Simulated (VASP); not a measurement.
Write the native input for VASP 6.6.1 that does the following.

* Task: single point
* Functional: PBE
* Potentials or basis: VASP PAW PBE potentials, release 64 (Al, N)
* Cutoff: 600 eV
* k mesh: 9 × 9 × 6
* Occupations: gaussian, width 0.02 eV
* Spin: no spin polarisation
* Dipole correction: no
* Further INCAR settings: ALGO = Normal; EDIFF = 1e-06; NBANDS = 16

The structure of AlN lies in POSCAR:

```
AlN
1.0
    3.1596889955      0.0000000000      0.0000000000
   -1.5798444977      2.7363709382      0.0000000000
    0.0000000000      0.0000000000      5.0726003526
Al N
2 2
Direct
    0.3333333333      0.6666666667     -0.0006077035
    0.6666666667      0.3333333333      0.4993922965
    0.3333333333      0.6666666667      0.3806077035
    0.6666666667      0.3333333333      0.8806077035
```

One way to write it, as run:

INCAR

```
SYSTEM = AlN
ALGO = Normal ; EDIFF = 1E-6
ENCUT = 600 ; GGA = PE
GGA_COMPAT = .FALSE. ; ISIF = 2
ISMEAR = 0 ; LASPH = .TRUE.
LCHARG = .FALSE. ; LREAL = .FALSE.
LWAVE = .FALSE. ; NBANDS = 16
NELM = 120 ; PREC = Accurate
SIGMA = 0.02
```

KPOINTS

```
k-points
0
G
  9 9 6
  0 0 0
```

Potentials or basis: VASP PAW PBE potentials, release 64 (Al, N).

Command:

```bash
$ cat potpaw_PBE.64/Al/POTCAR potpaw_PBE.64/N/POTCAR > POTCAR
$ mpirun -np 1 vasp_std > vasp.out
```

Results of the run:

* Pressure: -5.8 GPa
* Largest force: 0.006 eV/Å
* Band gap on the k mesh: 3.80 eV

Caveat: the cell stands under tension.

It took 46 s on 1 thread of AMD EPYC (Zen 3), with other jobs on the host, peak memory 0.16 GiB.
